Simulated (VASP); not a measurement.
# NbH2 (Fm-3m) in VASP: a series of runs, part 2 of 2

VASP 6.6.1. Earlier steps stand in the parts before.

## Step 4: Relaxation of cell and atoms, PBEsol, target pressure 1 GPa, at which the enthalpy is minimised

This run uses another cell than the first one, of 7.69 Å³/atom.

INCAR reads:

```
SYSTEM = NbH2
ALGO = Normal
EDIFF = 1E-6
EDIFFG = -0.002
ENCUT = 600
GGA = PS
IBRION = 2
ISIF = 3
ISMEAR = -1
LASPH = .True.
LCHARG = .False.
LREAL = .False.
LWAVE = .False.
NELM = 100
NSW = 100
PREC = Accurate
PSTRESS = 10.0
SIGMA = 0.05
```

KPOINTS reads:

```
k-points
0
Gamma
  16 16 16
  0 0 0
```

POSCAR reads:

```
NbH2
1.0
    0.0000000000      2.2590399897      2.2590399897
    2.2590399897      0.0000000000      2.2590399897
    2.2590399897      2.2590399897      0.0000000000
Nb H
1 2
Direct
    0.0000000000      0.0000000000      0.0000000000
    0.2500000000      0.2500000000      0.2500000000
    0.7500000000      0.7500000000      0.7500000000
```

Potentials or basis: VASP PAW PBE potentials, release 64 (Nb_sv, H).

Command:

```sh
$ cat potpaw_PBE.64/Nb_sv/POTCAR potpaw_PBE.64/H/POTCAR > POTCAR
$ mpirun -np 1 vasp_std > vasp.out
```

OUTCAR:

```text
SYSTEM = NbH2
   EDIFF = 1E-6
   EDIFFG = -0.002
   ENCUT = 600
   GGA = PS
   IBRION = 2
   ISIF = 3
   ISMEAR = -1
   LASPH = .True.
   LREAL = .False.
   NELM = 100
   NSW = 100
   PREC = Accurate
   PSTRESS = 10.0

 ion  position               nearest neighbor table
   1  0.000  0.000  0.000-   2 1.96   3 1.96   3 1.96   3 1.96   3 1.96   2 1.96   2 1.96   2 1.96

   2  0.250  0.250  0.250-   1 1.96   1 1.96   1 1.96   1 1.96
   3  0.750  0.750  0.750-   1 1.96   1 1.96   1 1.96   1 1.96

  LATTYP: Found a face centered cubic cell.
 ALAT       =     4.5180799794

  Lattice vectors:

 A1 = (   0.0000000000,   2.2590399897,   2.2590399897)
 A2 = (   2.2590399897,   0.0000000000,   2.2590399897)
 A3 = (   2.2590399897,   2.2590399897,   0.0000000000)

Analysis of symmetry for initial positions (statically):
=====================================================================
 Subroutine PRICEL returns:
 Original cell was already a primitive cell.

 Routine SETGRP: Setting up the symmetry group for a
 face centered cubic supercell.

 Subroutine GETGRP returns: Found 48 space group operations
 (whereof 48 operations were pure point group operations)
 out of a pool of 48 trial point group operations.

The static configuration has the point symmetry O_h .

Analysis of symmetry for dynamics (positions and initial velocities):
=====================================================================
 Subroutine PRICEL returns:
 Original cell was already a primitive cell.

 Routine SETGRP: Setting up the symmetry group for a
 face centered cubic supercell.

 Subroutine GETGRP returns: Found 48 space group operations
 (whereof 48 operations were pure point group operations)
 out of a pool of 48 trial point group operations.

The dynamic configuration has the point symmetry O_h .

 Subroutine INISYM returns: Found 48 space group operations
 (whereof 48 operations are pure point group operations),
 and found     1 'primitive' translations

----------------------------------------------------------------------------------------

                                     Primitive cell

  volume of cell :      23.0569

  direct lattice vectors                    reciprocal lattice vectors
     0.000000000  2.259039990  2.259039990    -0.221332957  0.221332957  0.221332957
     2.259039990  0.000000000  2.259039990     0.221332957 -0.221332957  0.221332957
     2.259039990  2.259039990  0.000000000     0.221332957  0.221332957 -0.221332957

  length of vectors
     3.194764991  3.194764991  3.194764991     0.383359926  0.383359926  0.383359926

  position of ions in fractional coordinates (direct lattice)
     0.000000000  0.000000000  0.000000000
     0.250000000  0.250000000  0.250000000
     0.750000000  0.750000000  0.750000000

  ion indices of the primitive-cell ions
   primitive index   ion index
                 1           1
                 2           2
                 3           3

----------------------------------------------------------------------------------------

 KPOINTS: k-points

Automatic generation of k-mesh.
 Grid dimensions read from file:
 generate k-points for:   16   16   16

[... 46 lines left out ...]
   number of dos      NEDOS =    301   number of ions     NIONS =      3
   total plane-waves  NPLWV =  21952
   dimension x,y,z NGX =    28 NGY =   28 NGZ =   28
   dimension x,y,z NGXF=    56 NGYF=   56 NGZF=   56
   ions per type =               1   2
   NGX,Y,Z   is equivalent  to a cutoff of  14.57, 14.57, 14.57 a.u.
   NGXF,Y,Z  is equivalent  to a cutoff of  29.14, 29.14, 29.14 a.u.
 SYSTEM =  NbH2
   PREC   = accura    normal or accurate (medium, high low for compatibility)
   ISTART =      0    job   : 0-new  1-cont  2-samecut
   ICHARG =      2    charge: 1-file 2-atom 10-const
   ISPIN  =      1    spin polarized calculation?
   LNONCOLLINEAR =      F non collinear calculations
   LSORBIT =      F    spin-orbit coupling
   LASPH  =      T    aspherical Exc in radial PAW
   ENCUT  =  600.0 eV  44.10 Ry    6.64 a.u.   6.38  6.38  6.38*2*pi/ulx,y,z
   NELM   =    100;   NELMIN=  2; NELMDL= -5     # of ELM steps
   EDIFF  = 0.1E-05   stopping-criterion for ELM
   LREAL  =      F    real-space projection
   EDIFFG = -.2E-02   stopping-criterion for IOM
   NSW    =    100    number of steps for IOM
   IBRION =      2    ionic relax: 0-MD 1-quasi-New 2-CG
   NFREE  =      1    steps in history (QN), initial steepest desc. (CG)
   ISIF   =      3    stress and relaxation
   ISYM   =      2    0-nonsym 1-usesym 2-fastsym
   POTIM  = 0.5000    time-step for ionic-motion
   TEBEG  =    0.0;   TEEND  =   0.0 temperature during run
   PSTRESS=   10.0 pullay stress
   NELECT =      15.0000    total number of electrons
   NUPDOWN=      -1.0000    fix difference up-down
   EMIN   =  10.00;   EMAX   =-10.00  energy-range for DOS
   EFERMI =   0.00;   METHOD = LEGACY
   ISMEAR =    -1;   SIGMA  =   0.05  broadening in eV -4-tet -1-fermi 0-gaus
   EFERMI_NEDOS =   21; number of points for ismear=-14 and -15
   IALGO  =     38    algorithm
   IMIX   =      4    mixing-type and parameters
     AMIX     =   0.40;   BMIX     =  1.00
     AMIX_MAG =   1.60;   BMIX_MAG =  1.00
  volume/ion in A,a.u.               =       7.69        51.87
  Fermi-wavevector in a.u.,A,eV,Ry     =   1.418528  2.680630 27.377949  2.012222
  Thomas-Fermi vector in A             =   2.539644
   LORBIT       =      0    0 simple, 1 ext, 2 COOP (PROOUT), +10 PAW based schemes
   GGA     = PS    functional components
   LHFCALC =     F    Hartree Fock is set to
   AEXX    =    0.0000 exact exchange contribution
   IVDW    =     0    specifies the selected vdW correction
   LEPSILON=     F    determine dielectric tensor
   LRPA    =     F    only Hartree local field effects (RPA)
 conjugate gradient relaxation of ions
 non-spin polarized calculation
  energy-cutoff  :      600.00
  volume of cell :       23.06
 maximum number of plane-waves:       785
 NGX is ok and might be reduce to    28

--------------------------------------- Ionic step        1  -------------------------------------------

 number of electron      15.0000000 magnetization

 Free energy of the ion-electron system (eV)
  ---------------------------------------------------
  ext. energy  EPLUGINS =         0.00000000
  ---------------------------------------------------
  free energy    TOTEN  =       -18.50678694 eV

  energy without entropy =      -18.49931501  energy(sigma->0) =      -18.50305098

------------------------ aborting loop because EDIFF is reached ----------------------------------------

  FORCE on cell =-STRESS in cart. coord.  units (eV):
  Direction    XX          YY          ZZ          XY          YZ          ZX
  --------------------------------------------------------------------------------------
  -------------------------------------------------------------------------------------
  Total       -0.0517723     -0.0517723     -0.0517723      0.0000000      0.0000000     -0.0000000
  in kB       -3.5975458     -3.5975458     -3.5975458      0.0000000      0.0000000     -0.0000000
  external PRESSURE =     -13.5975458 kB  Pullay stress =      10.0000000 kB
[... 65 lines left out ...]
--------------------------------------- Ionic step        3  -------------------------------------------

 number of electron      15.0000001 magnetization

 Free energy of the ion-electron system (eV)
  ---------------------------------------------------
  ext. energy  EPLUGINS =         0.00000000
  ---------------------------------------------------
  free energy    TOTEN  =       -18.50646660 eV

  energy without entropy =      -18.49907702  energy(sigma->0) =      -18.50277181

 E-fermi :  10.3174     XC(G=0): -12.3437

 val. band max:       10.3038941859   @ k =  -0.2500   0.2500   0.0625
 cond. band min:      10.3283628605   @ k =   0.2500   0.1875   0.0625
 fundamental gap:      0.0244686746
 Fermi energy:        10.3173894644

 k-point     1 :       0.0000    0.0000    0.0000
  band No.  band energies     occupation
      1     -44.9642      2.00000
      2     -20.7297      2.00000
      3     -20.7297      2.00000
      4     -20.7297      2.00000
      5      -0.5775      2.00000
      6       8.8817      2.00000
      7       8.8817      2.00000
      8       8.8817      2.00000
      9       9.1852      2.00000
     10      11.6409      0.00000
     11      11.6409      0.00000
[... 309 lines left out ...]
 k-point    24 :      -0.0625    0.0625    0.0000
  band No.  band energies     occupation
      1     -44.9543      2.00000
      2     -20.8062      2.00000
      3     -20.7502      2.00000
      4     -20.7349      2.00000
      5      -0.2815      2.00000
      6       7.0313      2.00000
      7       9.0248      2.00000
      8       9.0495      2.00000
      9      11.3869      0.00000
     10      11.3955      0.00000
     11      11.6350      0.00000

 [... further k-points ...]
[... 5 lines left out ...]
  --------------------------------------------------------------------------------------
  -------------------------------------------------------------------------------------
  Total        0.1414086      0.1414086      0.1414086      0.0000000      0.0000000      0.0000000
  in kB        9.8952986      9.8952986      9.8952986      0.0000000      0.0000000      0.0000000
  external PRESSURE =      -0.1047014 kB  Pullay stress =      10.0000000 kB
[... 22 lines left out ...]
  energy  without entropy=      -18.4990770188  energy(sigma->0) =      -18.50277181

  enthalpy is  TOTEN    =       -18.3635618062 eV   P V=        0.1429047962

 reached required accuracy - stopping structural energy minimisation
```

OSZICAR:

```text
N       E                     dE             d eps       ncg     rms          rms(c)
DAV:   1     0.143192443609E+03    0.14319E+03   -0.89293E+03  3190   0.150E+03
DAV:   2    -0.122879222751E+02   -0.15548E+03   -0.14936E+03  3481   0.499E+02
[... 22 lines left out ...]
DAV:   1    -0.185072966682E+02   -0.12647E-02   -0.25785E-02  3525   0.264E+00    0.225E-01
DAV:   2    -0.185065465439E+02    0.75012E-03   -0.23767E-03  4858   0.750E-01    0.706E-02
DAV:   3    -0.185064476562E+02    0.98888E-04   -0.69830E-04  5308   0.309E-01    0.394E-02
DAV:   4    -0.185064576061E+02   -0.99498E-05   -0.30959E-05  4439   0.673E-02    0.176E-02
DAV:   5    -0.185064662710E+02   -0.86649E-05   -0.28096E-05  5028   0.413E-02    0.105E-02
DAV:   6    -0.185064666023E+02   -0.33137E-06   -0.17175E-06  3257   0.199E-02
   3 F= -.18363562E+02 E0= -.18359867E+02  d E =-.684928E-03
```

CONTCAR:

```text
NbH2
   1.00000000000000
     0.0000000000000000    2.2537675963567869    2.2537675963567869
     2.2537675963567869    0.0000000000000000    2.2537675963567869
     2.2537675963567869    2.2537675963567869   -0.0000000000000000
  Nb              H
     1     2
Direct
     0.0000000000000000    0.0000000000000000    0.0000000000000000
     0.2500000000000000    0.2500000000000000    0.2500000000000000
     0.7500000000000000    0.7500000000000000    0.7500000000000000

  0.00000000E+00  0.00000000E+00  0.00000000E+00
  0.00000000E+00  0.00000000E+00  0.00000000E+00
  0.00000000E+00  0.00000000E+00  0.00000000E+00
```

It took 2.1 min on 1 thread of Intel Xeon 8481C, shared host; peak memory 0.2 GiB.

Results:

| Item | Value |
| --- | --- |
| Free energy | -18.5065 eV |
| Relaxed volume | 7.63 Å³/atom |
| Relaxed cell | a = 3.187 Å, b = 3.187 Å, c = 3.187 Å, α = 60.00°, β = 60.00°, γ = 60.00° |
| Space group after relaxing (to 0.1 Å) | Fm-3m (No. 225) |
| Energy change on relaxing (the run minimises the enthalpy) | +0.1 meV/atom |
| Ionic steps | 3 |
| Pressure after relaxing | 1.0 GPa |
| Band gap on the k mesh | zero (an odd number of electrons rules out a gap without spin polarisation) |

Step by step:
```tsv
step	energy change (eV)	largest force (eV/Å)	pressure (GPa)	volume (Å³)
1	0.0000	0.0000	-0.36	23.06
2	0.0008	0.0000	1.48	22.84
3	0.0003	0.0000	0.99	22.90
```

Final structure:
```xyz
3
Lattice="0.0000 2.2538 2.2538 2.2538 0.0000 2.2538 2.2538 2.2538 0.0000" Properties=species:S:1:pos:R:3 pbc="T T T"
Nb    0.0000    0.0000    0.0000
H     1.1269    1.1269    1.1269
H     3.3807    3.3807    3.3807
```

Caveat: the cell is relaxed towards a set pressure, so the run minimises the enthalpy, not the energy; the PAW data sets were made with another functional, which shifts forces and pressure a little; an odd number of electrons without spin polarisation forces a metal; a magnetic or distorted state may lie lower.

## Step 5: Single point, PBEsol

This run uses another cell than the first one, of 7.33 Å³/atom.

INCAR reads:

```
PREC = Accurate
ENCUT = 520
EDIFF = 1E-6
ISMEAR = -1
SIGMA = 0.05
LREAL = False
LASPH = True
NELM = 100
ALGO = Normal
ISIF = 2
LWAVE = False
LCHARG = True
GGA = PS
LELF = True
LVHAR = True
NBANDS = 14
```

KPOINTS reads:

```
Automatic mesh
0
Gamma
  16 16 16
```

POSCAR reads:

```
NbH2
1.0
    0.0000000000      2.2238216865      2.2238216865
    2.2238216865      0.0000000000      2.2238216865
    2.2238216865      2.2238216865      0.0000000000
Nb H
1 2
Direct
    0.0000000000      0.0000000000      0.0000000000
    0.2500000000      0.2500000000      0.2500000000
    0.7500000000      0.7500000000      0.7500000000
```

Command:

```sh
$ cat potpaw_PBE.64/Nb_sv/POTCAR potpaw_PBE.64/H/POTCAR > POTCAR
$ mpirun -np 1 vasp_std > vasp.out
```

Wall time 30 s (1 thread of Intel Xeon (Emerald Rapids), shared host); peak memory 0.17 GiB.

The run converged. Its results:

* Free energy: -18.4755 eV
* Pressure: 9.4 GPa
* Band gap on the k mesh: zero (an odd number of electrons rules out a gap without spin polarisation)

Levels at points of the mesh, in eV from the Fermi level:
```
           k point  band 6  band 7  band 8  band 9  band 10  band 11
(0.00, 0.00, 0.00)   -1.51   -1.51   -1.51   -1.20     1.40     1.40
(0.50, 0.00, 0.00)   -4.92   -1.36   -1.36    2.95     2.95     5.09
(0.50, 0.50, 0.00)   -4.96   -4.77    3.14    3.22     3.22     7.49
```

Caveat: the cell stands under pressure; the PAW data sets were made with another functional, which shifts forces and pressure a little; an odd number of electrons without spin polarisation forces a metal; a magnetic or distorted state may lie lower.

## Step 6: Relaxation of cell and atoms, PBEsol, target pressure 7 GPa, at which the enthalpy is minimised

This run uses another cell than the first one, of 7.69 Å³/atom.

INCAR reads:

```
PREC = Accurate
ENCUT = 600
EDIFF = 1E-7
ISMEAR = -1
SIGMA = 0.05
LREAL = False
LASPH = True
NELM = 60
ALGO = Normal
ISIF = 3
LWAVE = False
LCHARG = False
GGA = PS
IBRION = 2
NSW = 100
EDIFFG = -0.002
PSTRESS = 70.0
```

KPOINTS reads:

```
regular mesh
0
Gamma
  16 16 16
```

POSCAR reads:

```
NbH2
1.0
    0.0000000000      2.2590399897      2.2590399897
    2.2590399897      0.0000000000      2.2590399897
    2.2590399897      2.2590399897      0.0000000000
Nb H
1 2
Direct
    0.0000000000      0.0000000000      0.0000000000
    0.2500000000      0.2500000000      0.2500000000
    0.7500000000      0.7500000000      0.7500000000
```

Potentials or basis: VASP PAW PBE potentials, release 64 (Nb_sv, H).

Command:

```sh
$ cat potpaw_PBE.64/Nb_sv/POTCAR potpaw_PBE.64/H/POTCAR > POTCAR
$ mpirun -np 1 vasp_std > vasp.out
```

OUTCAR:

```text
PREC = Accurate
   ENCUT = 600
   EDIFF = 1E-7
   ISMEAR = -1
   LREAL = False
   LASPH = True
   NELM = 60
   ISIF = 3
   GGA = PS
   IBRION = 2
   NSW = 100
   EDIFFG = -0.002
   PSTRESS = 70.0

 ion  position               nearest neighbor table
   1  0.000  0.000  0.000-   2 1.96   3 1.96   3 1.96   3 1.96   3 1.96   2 1.96   2 1.96   2 1.96

   2  0.250  0.250  0.250-   1 1.96   1 1.96   1 1.96   1 1.96
   3  0.750  0.750  0.750-   1 1.96   1 1.96   1 1.96   1 1.96

  LATTYP: Found a face centered cubic cell.
 ALAT       =     4.5180799794

  Lattice vectors:

 A1 = (   0.0000000000,   2.2590399897,   2.2590399897)
 A2 = (   2.2590399897,   0.0000000000,   2.2590399897)
 A3 = (   2.2590399897,   2.2590399897,   0.0000000000)

[... 261 lines left out ...]
  free energy    TOTEN  =       -18.49054271 eV

  energy without entropy =      -18.48348243  energy(sigma->0) =      -18.48701257

 E-fermi :  10.6896     XC(G=0): -12.4868

 val. band max:       10.6725397883   @ k =  -0.2500   0.2500   0.0625
 cond. band min:      10.6960276055   @ k =   0.2500   0.1875   0.0625
 fundamental gap:      0.0234878172
 Fermi energy:        10.6896298025

 k-point     1 :       0.0000    0.0000    0.0000
  band No.  band energies     occupation
      1     -44.5599      2.00000
      2     -20.2979      2.00000
      3     -20.2979      2.00000
      4     -20.2979      2.00000
      5      -0.3616      2.00000
      6       9.2039      2.00000
      7       9.2039      2.00000
      8       9.2039      2.00000
      9       9.5112      2.00000
     10      12.0688      0.00000
     11      12.0688      0.00000
[... 309 lines left out ...]
 k-point    24 :      -0.0625    0.0625    0.0000
  band No.  band energies     occupation
      1     -44.5486      2.00000
      2     -20.3829      2.00000
      3     -20.3206      2.00000
      4     -20.3036      2.00000
      5      -0.0550      2.00000
      6       7.3084      2.00000
      7       9.3518      2.00000
      8       9.3785      2.00000
      9      11.7718      0.00000
     10      11.8100      0.00000
     11      12.0611      0.00000

 [... further k-points ...]
[... 5 lines left out ...]
  --------------------------------------------------------------------------------------
  -------------------------------------------------------------------------------------
  Total        0.9722830      0.9722830      0.9722830      0.0000000      0.0000000      0.0000000
  in kB       70.0225361     70.0225361     70.0225361      0.0000000      0.0000000      0.0000000
  external PRESSURE =       0.0225361 kB  Pullay stress =      70.0000000 kB
[... 22 lines left out ...]
  energy  without entropy=      -18.4834824289  energy(sigma->0) =      -18.48701257

  enthalpy is  TOTEN    =       -17.5185725865 eV   P V=        0.9719701255

 reached required accuracy - stopping structural energy minimisation
```

Run time: 91 s. Hardware: 1 thread of Intel Xeon 8481C, shared host; peak memory 0.2 GiB.

Results:

| Quantity | Value |
| --- | --- |
| Free energy | -18.4905 eV |
| Relaxed volume | 7.42 Å³/atom |
| Relaxed cell | a = 3.157 Å, b = 3.157 Å, c = 3.157 Å, α = 60.00°, β = 60.00°, γ = 60.00° |
| Space group after relaxing (to 0.1 Å) | Fm-3m (No. 225) |
| Energy change on relaxing (the run minimises the enthalpy) | +5.4 meV/atom |
| Ionic steps | 3 |
| Pressure after relaxing | 7.0 GPa |
| Band gap on the k mesh | zero (an odd number of electrons rules out a gap without spin polarisation) |

Step by step:
```tsv
step	energy change (eV)	largest force (eV/Å)	pressure (GPa)	volume (Å³)
1	0.0000	0.0000	-0.36	23.06
2	0.0353	0.0000	10.60	21.90
3	0.0162	0.0000	7.00	22.25
```

Final structure:
```
CELL_PARAMETERS angstrom
0.00000 2.23226 2.23226
2.23226 0.00000 2.23226
2.23226 2.23226 0.00000
ATOMIC_POSITIONS crystal
Nb 0.00000 0.00000 0.00000
H 0.25000 0.25000 0.25000
H 0.75000 0.75000 0.75000
```

Levels at points of the mesh, in eV from the Fermi level:
```
           k point  band 5  band 6  band 7  band 8  band 9  band 10  band 11
(0.00, 0.00, 0.00)  -11.05   -1.49   -1.49   -1.49   -1.18     1.38     1.38
(0.50, 0.00, 0.00)   -8.77   -4.92   -1.34   -1.34    2.90     2.90     5.09
(0.50, 0.50, 0.00)   -7.94   -4.97   -4.71    3.09    3.16     3.16     7.42
```

Caveat: the cell is relaxed towards a set pressure, so the run minimises the enthalpy, not the energy; the PAW data sets were made with another functional, which shifts forces and pressure a little; an odd number of electrons without spin polarisation forces a metal; a magnetic or distorted state may lie lower.

## Step 7: The runs side by side

| task | cell | cutoff (eV) | gap on the mesh (eV) | pressure (GPa) |
| --- | --- | --- | --- | --- |
| single point | a = 3.174 Å, angles 60.0°, 3 atoms | 520 | none | 3.5 |
| relaxation of cell and atoms | relaxed to 10 GPa from a = 3.195 Å, angles 60.0°, 3 atoms | 600 | none | 10.0 |
| relaxation of cell and atoms | relaxed to 1 GPa from a = 3.195 Å, angles 60.0°, 3 atoms | 600 | none | 1.0 |
| single point | a = 3.145 Å, angles 60.0°, 3 atoms | 520 | none | 9.4 |
| relaxation of cell and atoms | relaxed to 7 GPa from a = 3.195 Å, angles 60.0°, 3 atoms | 600 | none | 7.0 |

Alike in all rows: level PBEsol; potentials or basis VASP PAW PBE potentials, release 64 (Nb_sv, H); no spin polarisation; k mesh 16 × 16 × 16; smearing fermi-dirac 0.05 eV.

Caveats: the PAW data sets were made with another functional, which shifts forces and pressure a little; an odd number of electrons without spin polarisation forces a metal; a magnetic or distorted state may lie lower; the cell is relaxed towards a set pressure, so the run minimises the enthalpy, not the energy (at least some runs); the cell stands under pressure (at least some runs).

Absolute energies hang on the potentials; compare differences alone.

The gap in the log of VASP goes by the Fermi energy; the results here count the filled bands.